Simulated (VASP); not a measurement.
# Se (R-3m) in VASP: further runs

The runs below take Se through single point, with PBE.

Program: VASP 6.6.1. These are calculated values, not measurements. Logs are shortened: lines on timing, memory, paths and dates and some standing lists are left out, and cuts for length are marked.

### 1 The cell of the first run

The typed cell holds 2 atoms: a = 3.377 Å, b = 3.377 Å, c = 3.377 Å, α = 59.96°, β = 59.96°, γ = 59.96°.

This isn't the form of Se at room conditions, which is trigonal, of chains.

### 2 Single point, PBE

File INCAR:

```
  ALGO = Normal
  EDIFF = 1E-6
  ENCUT = 500
  GGA = PE
  GGA_COMPAT = F
  ISIF = 2
  ISMEAR = -4
  LASPH = T
  LCHARG = F
  LREAL = F
  LWAVE = F
  NBANDS = 13
  NELM = 120
  PREC = Accurate
  SIGMA = 0.1
```

File KPOINTS:

```
k-points
0
Gamma
  13 13 13
```

File POSCAR:

```
Se
1.0
    1.6876278960     -0.9743524201      2.7584545463
    0.0000000000      1.9487048402      2.7584545463
   -1.6876278960     -0.9743524201      2.7584545463
Se
2
Direct
    0.2500000000      0.2500000000      0.2500000000
   -0.2500000000     -0.2500000000     -0.2500000000
```

Potentials or basis: VASP PAW PBE potentials, release 64 (Se).

The run is started by

```console
> cat potpaw_PBE.64/Se/POTCAR > POTCAR
> mpirun -np 1 vasp_std > vasp.out
```

OUTCAR:

```text
EDIFF = 1E-6
   ENCUT = 500
   GGA = PE
   ISIF = 2
   ISMEAR = -4
   LASPH = T
   LREAL = F
   NELM = 120
   PREC = Accurate

 ion  position               nearest neighbor table
   1  0.250  0.250  0.250-   2 2.39   2 2.39   2 2.39   2 2.39   2 2.39   2 2.39
   2  0.750  0.750  0.750-   1 2.39   1 2.39   1 2.39   1 2.39   1 2.39   1 2.39

  LATTYP: Found a trigonal (rhomboedric) cell.
 ALAT       =     3.3773542956
 COS(alpha) =     0.5006211523

  Lattice vectors:

 A1 = (   1.6876278960,  -0.9743524201,   2.7584545463)
 A2 = (   0.0000000000,   1.9487048402,   2.7584545463)
 A3 = (  -1.6876278960,  -0.9743524201,   2.7584545463)

Analysis of symmetry for initial positions (statically):
=====================================================================
 Subroutine PRICEL returns following result:

  LATTYP: Found a trigonal (rhomboedric) cell.
 ALAT       =     2.3874083071
 COS(alpha) =     0.0006215385

  Lattice vectors:

 A1 = (   1.6876278960,   0.9743524201,   1.3792272731)
 A2 = (  -1.6876278960,   0.9743524201,   1.3792272732)
 A3 = (   0.0000000000,  -1.9487048402,   1.3792272731)

   2 primitive cells build up your supercell.

 Routine SETGRP: Setting up the symmetry group for a
 trigonal (rhombohedral) supercell.

 Subroutine GETGRP returns: Found 12 space group operations
 (whereof 12 operations were pure point group operations)
 out of a pool of 12 trial point group operations.

The static configuration has the point symmetry D_3d.

Analysis of symmetry for dynamics (positions and initial velocities):
=====================================================================
 Subroutine PRICEL returns following result:

  LATTYP: Found a trigonal (rhomboedric) cell.
 ALAT       =     2.3874083071
 COS(alpha) =     0.0006215385

  Lattice vectors:

 A1 = (   1.6876278960,   0.9743524201,   1.3792272731)
 A2 = (  -1.6876278960,   0.9743524201,   1.3792272732)
 A3 = (   0.0000000000,  -1.9487048402,   1.3792272731)

   2 primitive cells build up your supercell.

 Routine SETGRP: Setting up the symmetry group for a
 trigonal (rhombohedral) supercell.

 Subroutine GETGRP returns: Found 12 space group operations
 (whereof 12 operations were pure point group operations)
 out of a pool of 12 trial point group operations.

The dynamic configuration has the point symmetry D_3d.

 Subroutine INISYM returns: Found 12 space group operations
 (whereof 12 operations are pure point group operations),
 and found     2 'primitive' translations

----------------------------------------------------------------------------------------

                                     Primitive cell

  volume of cell :      13.6075

  direct lattice vectors                    reciprocal lattice vectors
     1.687627896  0.974352420  1.379227273     0.296273842  0.171053782  0.241681222
    -1.687627896  0.974352420  1.379227273    -0.296273842  0.171053782  0.241681222
     0.000000000 -1.948704840  1.379227273     0.000000000 -0.342107564  0.241681222

  length of vectors
     2.387408307  2.387408307  2.387408307     0.418864416  0.418864416  0.418864416

  position of ions in fractional coordinates (direct lattice)
     0.500000000  0.500000000  0.500000000

  ion indices of the primitive-cell ions
   primitive index   ion index
                 1           1

----------------------------------------------------------------------------------------

 KPOINTS: k-points

Automatic generation of k-mesh.
 Grid dimensions read from file:
 generate k-points for:   13   13   13

 Generating k-lattice:

  Cartesian coordinates                     Fractional coordinates (reciprocal lattice)
     0.022790296 -0.013157983  0.009295432     0.076923077  0.000000000  0.000000000
     0.000000000  0.026315966  0.009295432     0.000000000  0.076923077  0.000000000
    -0.022790296 -0.013157983  0.009295432     0.000000000  0.000000000  0.076923077

  Length of vectors
     0.027909410  0.027909410  0.027909410

  Shift w.r.t. Gamma in fractional coordinates (k-lattice)
     0.000000000  0.000000000  0.000000000

 TETIRR: Found   1105 inequivalent tetrahedra from    13182

 Subroutine IBZKPT returns following result:
 ===========================================

 Found    231 irreducible k-points:

 Following reciprocal coordinates:
            Coordinates               Weight
  0.000000  0.000000  0.000000      1.000000
  0.076923  0.000000  0.000000      6.000000
  0.153846 -0.000000 -0.000000      6.000000
  0.230769  0.000000  0.000000      6.000000
  0.307692 -0.000000 -0.000000      6.000000
  0.384615  0.000000  0.000000      6.000000
[... 16 lines left out ...]
  0.384615  0.153846 -0.000000     12.000000
  0.461538  0.153846  0.000000     12.000000
 [... further k-points ...]
   k-points           NKPTS =    231   k-points in BZ     NKDIM =    231   number of bands    NBANDS=     13
   number of dos      NEDOS =    301   number of ions     NIONS =      2
   total plane-waves  NPLWV =  21952
   dimension x,y,z NGX =    28 NGY =   28 NGZ =   28
   dimension x,y,z NGXF=    56 NGYF=   56 NGZF=   56
   ions per type =               2
   NGX,Y,Z   is equivalent  to a cutoff of  13.78, 13.78, 13.78 a.u.
   NGXF,Y,Z  is equivalent  to a cutoff of  27.57, 27.57, 27.57 a.u.
 SYSTEM =  unknown system
   PREC   = accura    normal or accurate (medium, high low for compatibility)
   ISTART =      0    job   : 0-new  1-cont  2-samecut
   ICHARG =      2    charge: 1-file 2-atom 10-const
   ISPIN  =      1    spin polarized calculation?
   LNONCOLLINEAR =      F non collinear calculations
   LSORBIT =      F    spin-orbit coupling
   LASPH  =      T    aspherical Exc in radial PAW
   ENCUT  =  500.0 eV  36.75 Ry    6.06 a.u.   6.16  6.16  6.16*2*pi/ulx,y,z
   NELM   =    120;   NELMIN=  2; NELMDL= -5     # of ELM steps
   EDIFF  = 0.1E-05   stopping-criterion for ELM
   LREAL  =      F    real-space projection
   EDIFFG = 0.1E-04   stopping-criterion for IOM
   NSW    =      0    number of steps for IOM
   IBRION =     -1    ionic relax: 0-MD 1-quasi-New 2-CG
   NFREE  =      0    steps in history (QN), initial steepest desc. (CG)
   ISIF   =      2    stress and relaxation
   ISYM   =      2    0-nonsym 1-usesym 2-fastsym
   POTIM  = 0.5000    time-step for ionic-motion
   TEBEG  =    0.0;   TEEND  =   0.0 temperature during run
   PSTRESS=    0.0 pullay stress
   NELECT =      12.0000    total number of electrons
   NUPDOWN=      -1.0000    fix difference up-down
   EMIN   =  10.00;   EMAX   =-10.00  energy-range for DOS
   EFERMI =   0.00;   METHOD = LEGACY
   ISMEAR =    -4;   SIGMA  =   0.10  broadening in eV -4-tet -1-fermi 0-gaus
   EFERMI_NEDOS =   21; number of points for ismear=-14 and -15
   IALGO  =     38    algorithm
   IMIX   =      4    mixing-type and parameters
     AMIX     =   0.40;   BMIX     =  1.00
     AMIX_MAG =   1.60;   BMIX_MAG =  1.00
  volume/ion in A,a.u.               =      13.61        91.83
  Fermi-wavevector in a.u.,A,eV,Ry     =   1.246040  2.354674 21.124617  1.552616
  Thomas-Fermi vector in A             =   2.380235
   LORBIT       =      0    0 simple, 1 ext, 2 COOP (PROOUT), +10 PAW based schemes
   GGA     = PE    functional components
   LHFCALC =     F    Hartree Fock is set to
   AEXX    =    0.0000 exact exchange contribution
   IVDW    =     0    specifies the selected vdW correction
   LEPSILON=     F    determine dielectric tensor
   LRPA    =     F    only Hartree local field effects (RPA)
 non-spin polarized calculation
 Fermi weights with tetrahedron method witout Bloechl corrections
  energy-cutoff  :      500.00
  volume of cell :       27.22
 maximum number of plane-waves:       702
 NGX is ok and might be reduce to    28

 number of electron      12.0000000 magnetization

 Free energy of the ion-electron system (eV)
  ---------------------------------------------------
  ext. energy  EPLUGINS =         0.00000000
  ---------------------------------------------------
  free energy    TOTEN  =        -2.52723809 eV

  energy without entropy =       -2.52723809  energy(sigma->0) =       -2.52723809

 E-fermi :  12.4360     XC(G=0): -12.3411

 val. band max:       12.6815016912   @ k =   0.1538   0.1538   0.1538
 cond. band min:      11.8859015351   @ k =   0.3077  -0.0000  -0.0000
 fundamental gap:     -0.7956001561
 Fermi energy:        12.4360042876

 k-point     1 :       0.0000    0.0000    0.0000
  band No.  band energies     occupation
      1      -9.7774      2.00000
      2       5.2049      2.00000
      3       6.5963      2.00000
      4       6.6147      2.00000
      5       6.6147      2.00000
      6      14.6170      0.00000
      7      14.6170      0.00000
      8      14.6232      0.00000
      9      15.7678      0.00000
     10      15.7876      0.00000
     11      15.7876      0.00000
     12      19.0092      0.00000
     13      19.0092      0.00000

 k-point     2 :       0.0769    0.0000    0.0000
  band No.  band energies     occupation
      1      -9.6682      2.00000
      2       4.0504      2.00000
      3       6.6013      2.00000
      4       6.6173      2.00000
      5       7.5004      2.00000
      6      13.9536      0.15176
      7      13.9574      0.00000
      8      14.3277      0.00000
      9      15.7745      0.00000
     10      15.9950      0.00000
     11      16.0129      0.00000
     12      19.8680      0.00000
     13      19.8697      0.00000
[... 321 lines left out ...]
 k-point    23 :       0.3846    0.1538   -0.0000
  band No.  band energies     occupation
      1      -7.3833      2.00000
      2      -1.7056      2.00000
      3       5.1427      2.00000
      4       5.7491      2.00000
      5       6.0806      2.00000
      6      12.5831      1.38731
      7      12.8999      0.48961
      8      13.7292      0.00032
      9      15.5083      0.00000
     10      21.8993      0.00000
     11      22.1783      0.00000
     12      25.1545      0.00000
     13      25.4425      0.00000

 k-point    24 :       0.4615    0.1538    0.0000
  band No.  band energies     occupation
      1      -6.3718      2.00000
      2      -3.2639      2.00000
      3       4.8799      2.00000
      4       5.3775      2.00000
      5       6.4949      2.00000
      6      11.5792      1.93960
      7      13.0394      0.38435
      8      13.3898      0.03947
      9      17.0734      0.00000
     10      23.7155      0.00000
     11      23.8656      0.00000
     12      24.1025      0.00000
     13      24.8789      0.00000

 [... further k-points ...]

------------------------ aborting loop because EDIFF is reached ----------------------------------------

  FORCE on cell =-STRESS in cart. coord.  units (eV):
  Direction    XX          YY          ZZ          XY          YZ          ZX
  --------------------------------------------------------------------------------------
  -------------------------------------------------------------------------------------
  Total       18.0421250     18.0421250     18.0772502     -0.0000000      0.0000000      0.0000000
  in kB     1062.1562838   1062.1562839   1064.2241382     -0.0000000      0.0000000      0.0000000
  external PRESSURE =    1062.8455686 kB  Pullay stress =       0.0000000 kB

 VOLUME and BASIS-vectors are now :
 -----------------------------------------------------------------------------
  energy-cutoff  :      500.00
  volume of cell :       27.22
      direct lattice vectors                 reciprocal lattice vectors
     1.687627896 -0.974352420  2.758454546     0.296273842 -0.171053782  0.120840611
     0.000000000  1.948704840  2.758454546     0.000000000  0.342107564  0.120840611
    -1.687627896 -0.974352420  2.758454546    -0.296273842 -0.171053782  0.120840611

 POSITION                                       TOTAL-FORCE (eV/Angst)
 -----------------------------------------------------------------------------------
      0.00000      0.00000      2.06884         0.000000     -0.000000     -0.000000
      0.00000      0.00000      6.20652        -0.000000      0.000000      0.000000
 -----------------------------------------------------------------------------------
    total drift:                               -0.000000     -0.000000     -0.000000

  FREE ENERGIE OF THE ION-ELECTRON SYSTEM (eV)
  ---------------------------------------------------
  free  energy   TOTEN  =        -2.5272380884 eV

  energy  without entropy=       -2.5272380884  energy(sigma->0) =       -2.52723809
```

Run time: 53 s. Hardware: 1 thread of Intel Xeon 8481C, shared host; peak memory 0.2 GiB.

Results:

```yaml
Free_energy: -2.5272 eV
Pressure: 106.3 GPa
Band_gap_on_the_k_mesh: zero (bands 6 and 7 overlap by 4.91 eV)
```

Levels at points of the mesh, in eV from the Fermi level:
| k point | band 2 | band 3 | band 4 | band 5 | band 6 | band 7 | band 8 | band 9 | band 10 | band 11 |
| --- | --- | --- | --- | --- | --- | --- | --- | --- | --- | --- |
| (0.00, 0.00, 0.00) | -7.23 | -5.84 | -5.82 | -5.82 | 2.18 | 2.18 | 2.19 | 3.33 | 3.35 | 3.35 |

Caveat: the cell stands under pressure; tetrahedron occupations give inexact forces and stress in metals.

### 3 Single point, PBE (18.14 Å³/atom)

This run uses another cell than the first one, of 18.14 Å³/atom.

File INCAR:

```
SYSTEM = Se
ALGO = Normal ; EDIFF = 1E-6
ENCUT = 500 ; GGA = PE
GGA_COMPAT = .FALSE. ; ISIF = 2
ISMEAR = -1 ; LASPH = .TRUE.
LCHARG = .FALSE. ; LREAL = .FALSE.
LWAVE = .FALSE. ; NBANDS = 13
NELM = 120 ; PREC = Accurate
SIGMA = 0.08
```

File KPOINTS:

```
k-points
0
G
  13 13 13
  0 0 0
```

File POSCAR:

```
Se
1.0
    1.8574748453     -1.0724136020      3.0360720771
    0.0000000000      2.1448272039      3.0360720771
   -1.8574748453     -1.0724136020      3.0360720771
Se
2
Direct
    0.2500000000      0.2500000000      0.2500000000
   -0.2500000000     -0.2500000000     -0.2500000000
```

Potentials or basis: VASP PAW PBE potentials, release 64 (Se).

The run is started by

```console
> cat potpaw_PBE.64/Se/POTCAR > POTCAR
> mpirun -np 1 vasp_std > vasp.out
```

Run time: 63 s. Hardware: 1 thread of Intel Xeon 8481C, shared host; peak memory 0.22 GiB.

It converged, with:

```
Free energy            : -6.0678 eV
Pressure               : 26.1 GPa
Band gap on the k mesh : zero (bands 6 and 7 overlap by 4.75 eV)
```

Levels at points of the mesh, in eV from the Fermi level:
| k point | band 3 | band 4 | band 5 | band 6 | band 7 | band 8 | band 9 | band 10 |
| --- | --- | --- | --- | --- | --- | --- | --- | --- |
| (0.00, 0.00, 0.00) | -4.31 | -4.30 | -4.30 | 1.72 | 1.72 | 1.72 | 4.89 | 4.91 |

Caveat: the cell stands under pressure.

### 4 Single point, PBE (11.34 Å³/atom)

This run uses another cell than the first one, of 11.34 Å³/atom.

File INCAR:

```
SYSTEM = Se
PREC = Accurate ; ENCUT = 500
EDIFF = 1E-6 ; ISMEAR = -1
SIGMA = 0.08 ; LREAL = .FALSE.
LASPH = .TRUE. ; NELM = 120
ALGO = Normal ; ISIF = 2
LWAVE = .FALSE. ; LCHARG = .FALSE.
GGA = PE ; NBANDS = 13
GGA_COMPAT = .FALSE.
```

File KPOINTS:

```
Automatic mesh
0
G
  13 13 13
  0 0 0
```

File POSCAR:

```
Se
1.0
    1.5881186535     -0.9169007321      2.5958051121
    0.0000000000      1.8338014642      2.5958051121
   -1.5881186535     -0.9169007321      2.5958051121
Se
2
Direct
    0.2500000000      0.2500000000      0.2500000000
   -0.2500000000     -0.2500000000     -0.2500000000
```

The run is started by

```console
> cat potpaw_PBE.64/Se/POTCAR > POTCAR
> mpirun -np 1 vasp_std > vasp.out
```

Wall time 20 s (1 thread of Intel Xeon 8481C, shared host); peak memory 0.18 GiB.

It converged, with:

* Free energy: 1.4271 eV
* Pressure: 198.1 GPa
* Band gap on the k mesh: zero (bands 6 and 7 overlap by 4.94 eV)

Stress tensor (GPa, compression positive):
```
198.01   0.00   0.00
  0.00 198.01   0.00
  0.00   0.00 198.24
```

Levels at points of the mesh, in eV from the Fermi level:
```csv
k point,band 2,band 3,band 4,band 5,band 6,band 7,band 8,band 9,band 10,band 11
"(0.00, 0.00, 0.00)",-6.63,-6.61,-6.61,-5.25,2.50,2.52,2.52,2.80,2.80,2.81
```

Caveat: the cell stands under pressure.

### 5 Overview

| cell | smearing | gap on the mesh (eV) | pressure (GPa) |
| --- | --- | --- | --- |
| a = 3.377 Å, angles 60.0°, 2 atoms | tetrahedron | none | 106.3 |
| a = 3.717 Å, angles 60.0°, 2 atoms | fermi-dirac 0.08 eV | none | 26.1 |
| a = 3.178 Å, angles 60.0°, 2 atoms | fermi-dirac 0.08 eV | none | 198.1 |

Alike in all rows: task single point; level PBE; potentials or basis VASP PAW PBE potentials, release 64 (Se); no spin polarisation; k mesh 13 × 13 × 13; cutoff (eV) 500.

Caveats: the cell stands under pressure; tetrahedron occupations give inexact forces and stress in metals (at least some runs).

Absolute energies hang on the potentials; compare differences alone.

The gap in the log of VASP goes by the Fermi energy; the results here count the filled bands.